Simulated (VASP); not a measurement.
# C (P6/mmm) in VASP: elastic constants with PBEsol

Aim: the elastic constants of C with PBEsol.

All numbers are computed with VASP 6.6.1; they aren't measurements. Logs are shortened: lines on timing, memory, paths and dates and some standing lists are left out, and cuts for length are marked.

**1. The cell of the first run**

Symmetry: P6/mmm, No. 191, hexagonal system. The conventional cell has a = 2.448 Å, b = 2.448 Å, c = 3.302 Å, α = 90.00°, β = 90.00°, γ = 120.00°. C (site symmetry -6m2) has 3 C at 1.41 Å within 1.9 Å.

**2. Elastic constants, PBEsol**

INCAR reads:

```
SYSTEM = C
ALGO = Normal
EDIFF = 1E-8
ENCUT = 600
GGA = PS
IBRION = 6
ISIF = 3
ISMEAR = -1
LASPH = .TRUE.
LCHARG = .TRUE.
LREAL = .FALSE.
LWAVE = .FALSE.
NBANDS = 11
NELM = 100
NFREE = 2
NSW = 1
POTIM = 0.015
PREC = Accurate
SIGMA = 0.15
```

KPOINTS reads:

```
k-points
0
G
  18 18 12
  0 0 0
```

POSCAR reads:

```
C
1.0
    2.4481204727      0.0000000000      0.0000000000
   -1.2240602364      2.1201345209      0.0000000000
    0.0000000000      0.0000000000      3.3016449864
C
2
Direct
    0.3333333333      0.6666666667      0.0000000000
    0.6666666667      0.3333333333      0.0000000000
```

Potentials or basis: VASP PAW PBE potentials, release 64 (C).

Started as:

```sh
cat potpaw_PBE.64/C/POTCAR > POTCAR
mpirun -np 1 vasp_std > vasp.out
```

OUTCAR:

```text
SYSTEM = C
   EDIFF = 1E-8
   ENCUT = 600
   GGA = PS
   IBRION = 6
   ISIF = 3
   ISMEAR = -1
   LASPH = .TRUE.
   LREAL = .FALSE.
   NELM = 100
   NFREE = 2
   NSW = 1
   POTIM = 0.015
   PREC = Accurate

 ion  position               nearest neighbor table
   1  0.333  0.667  0.000-   2 1.41   2 1.41   2 1.41
   2  0.667  0.333  0.000-   1 1.41   1 1.41   1 1.41

  LATTYP: Found a hexagonal cell.
 ALAT       =     2.4481204727
 C/A-ratio  =     1.3486448168

  Lattice vectors:

 A1 = (   2.4481204727,   0.0000000000,   0.0000000000)
 A2 = (  -1.2240602364,   2.1201345209,   0.0000000000)
 A3 = (   0.0000000000,   0.0000000000,   3.3016449864)

Analysis of symmetry for initial positions (statically):
=====================================================================
 Subroutine PRICEL returns:
 Original cell was already a primitive cell.

 Routine SETGRP: Setting up the symmetry group for a
 hexagonal supercell.

 Subroutine GETGRP returns: Found 24 space group operations
 (whereof 24 operations were pure point group operations)
 out of a pool of 24 trial point group operations.

The static configuration has the point symmetry D_6h.

Analysis of symmetry for dynamics (positions and initial velocities):
=====================================================================
 Subroutine PRICEL returns:
 Original cell was already a primitive cell.

 Routine SETGRP: Setting up the symmetry group for a
 hexagonal supercell.

 Subroutine GETGRP returns: Found 24 space group operations
 (whereof 24 operations were pure point group operations)
 out of a pool of 24 trial point group operations.

[... 685 lines left out ...]

------------------------ aborting loop because EDIFF is reached ----------------------------------------

  FORCE on cell =-STRESS in cart. coord.  units (eV):
  Direction    XX          YY          ZZ          XY          YZ          ZX
  --------------------------------------------------------------------------------------
  -------------------------------------------------------------------------------------
  Total        0.5949420      0.5949420      0.5008120     -0.0000000      0.0000000     -0.0000000
  in kB       55.6235443     55.6235443     46.8229478     -0.0000000      0.0000000     -0.0000000
  external PRESSURE =      52.6900121 kB  Pullay stress =       0.0000000 kB
[... 17 lines left out ...]
  FREE ENERGIE OF THE ION-ELECTRON SYSTEM (eV)
  ---------------------------------------------------
  free  energy   TOTEN  =       -19.2513639971 eV

  energy  without entropy=      -19.2464489716  energy(sigma->0) =      -19.24890648

 INTERNAL STRAIN TENSORS FROM STRAINED CELLS
 ============================================

 INTERNAL STRAIN TENSOR FOR ION    1 for displacements in x,y,z  (eV/Angst):
          X           Y           Z          XY          YZ          ZX
  --------------------------------------------------------------------------------
  x     0.00000    -0.00000    -0.00000   -13.71624    -0.00000    -0.00000
  y   -13.76453    13.82350     0.00000    -0.00044     0.00000     0.00002
  z    -0.00000    -0.00000     0.00000     0.00000     0.00132     0.00000

 INTERNAL STRAIN TENSORS FROM DISPLACED ATOMS
 ============================================

 INTERNAL STRAIN TENSOR FOR ION    1 for displacements in x,y,z  (eV/Angst):
          X           Y           Z          XY          YZ          ZX
  --------------------------------------------------------------------------------
  x     0.00000    -0.00000    -0.00000   -13.73361     0.00000     0.00000
  y   -13.73361    13.73361     0.00000    -0.00000     0.00000     0.00000
  z     0.00000     0.00000     0.00000    -0.00000     0.00000     0.00000

 INTERNAL STRAIN TENSOR FOR ION    2 for displacements in x,y,z  (eV/Angst):
          X           Y           Z          XY          YZ          ZX
  --------------------------------------------------------------------------------
  x    -0.00000     0.00000     0.00000    13.73361     0.00000     0.00000
  y    13.73361   -13.73361    -0.00000     0.00000     0.00000     0.00000
  z     0.00000     0.00000     0.00000     0.00000     0.00000    -0.00000

 Eigenvectors and eigenvalues of the dynamical matrix
 ----------------------------------------------------

   1 f  =   47.966396 THz   301.381752 2PiTHz 1599.986735 cm-1   198.372983 meV
             X         Y         Z           dx          dy          dz
     -0.000000  1.413423  0.000000    -0.411563    0.574992   -0.000000
      1.224060  0.706712  0.000000     0.411563   -0.574992    0.000000
[... 11 lines left out ...]
   4 f  =    0.000001 THz     0.000004 2PiTHz    0.000020 cm-1     0.000002 meV
             X         Y         Z           dx          dy          dz
     -0.000000  1.413423  0.000000    -0.654124    0.268555   -0.000000
      1.224060  0.706712  0.000000    -0.654124    0.268555    0.000000

   5 f/i=    0.000000 THz     0.000001 2PiTHz    0.000005 cm-1     0.000001 meV
             X         Y         Z           dx          dy          dz
     -0.000000  1.413423  0.000000    -0.000000   -0.000000   -0.707107
      1.224060  0.706712  0.000000     0.000000    0.000000   -0.707107

   6 f/i=    0.000000 THz     0.000002 2PiTHz    0.000008 cm-1     0.000001 meV
             X         Y         Z           dx          dy          dz
     -0.000000  1.413423  0.000000     0.268555    0.654124   -0.000000
      1.224060  0.706712  0.000000     0.268555    0.654124    0.000000

--------------------------------------------------------------------------------------------------------

 ELASTIC MODULI CONTR FROM IONIC RELAXATION (kBar)
 Direction    XX          YY          ZZ          XY          YZ          ZX
 --------------------------------------------------------------------------------
 XX        -311.9117    311.9117      0.0000      0.0000      0.0000     -0.0000
 YY         311.9117   -311.9117     -0.0000      0.0000      0.0000      0.0000
 ZZ           0.0000     -0.0000     -0.0000     -0.0000      0.0000      0.0000
 XY           0.0000      0.0000     -0.0000   -311.9117      0.0000     -0.0000
 YZ           0.0000      0.0000      0.0000      0.0000      0.0000      0.0000
 ZX          -0.0000      0.0000      0.0000     -0.0000      0.0000     -0.0000
 --------------------------------------------------------------------------------

 TOTAL ELASTIC MODULI (kBar)
 Direction    XX          YY          ZZ          XY          YZ          ZX
 --------------------------------------------------------------------------------
 XX       11040.0349   2139.4788    -86.1240     -0.0000      0.0000      0.0000
 YY        2139.4788  11040.0349    -86.1240     -0.0000     -0.0000      0.0000
 ZZ         -86.1240    -86.1240    603.2407      0.0000     -0.0000     -0.0000
 XY          -0.0000     -0.0000      0.0000   4450.2781      0.0000      0.0000
 YZ           0.0000      0.0000     -0.0000      0.0000    -96.4626      0.0000
 ZX           0.0000     -0.0000      0.0000      0.0000      0.0000    -96.4625
 --------------------------------------------------------------------------------
```

Wall time 9.4 min (1 thread of Intel Xeon 6975P-C (Granite Rapids), shared host); peak memory 0.51 GiB.

Results:

```
Voigt bulk modulus            : 301 GPa
Highest phonon frequency at Γ : 1600 cm⁻¹
```

Phonon frequencies in cm⁻¹ (negative: imaginary):
```csv
q point,frequencies
"(0.000, 0.000, 0.000)",0 0 0 871 1600 1600
```

Elastic tensor in Voigt notation (GPa, in the Cartesian axes of the cell as first typed):
```
1110  220   -3    0    0    0
 220 1110   -3    0    0    0
  -3   -3   65    0    0    0
   0    0    0  -10    0    0
   0    0    0    0  -10    0
   0    0    0    0    0  445
```

Clamped-ion elastic tensor (GPa):
```
1141  188   -3    0    0    0
 188 1141   -3    0    0    0
  -3   -3   65    0    0    0
   0    0    0  -10    0    0
   0    0    0    0  -10    0
   0    0    0    0    0  476
```

On the elastic constants: the pressures along x, y and z are 5.6, 5.6 and 4.7 GPa, from OUTCAR's first "in kB" line. That line isn't among those quoted here. By the convention of its IBRION = 6 tables, VASP leaves the pressure out of the nine constants of the upper-left block (C11, C12, …, C33). The slopes of stress against strain, which give the moduli and decide stability, include it. So each of those nine had the mean of the pressures along its two axes added, and the others, such as C44, are unchanged. For a stress that isn't hydrostatic this is approximate, and the constants may still be off by about 0.85 GPa. That makes C11 1110 GPa in place of 1104, and the Voigt bulk modulus 301 GPa in place of 296. The table in the OUTCAR excerpt is as VASP printed it.

Caveat: the cell is under stress, which shifts elastic constants; the elastic tensor has a negative eigenvalue, so either the cell is unstable as it stands or the mesh is too thin; the PAW data sets were made with another functional, which shifts forces and pressure a little; this functional lacks dispersion, which binds the layers, so the pressure and a relaxed spacing across them are unreliable.
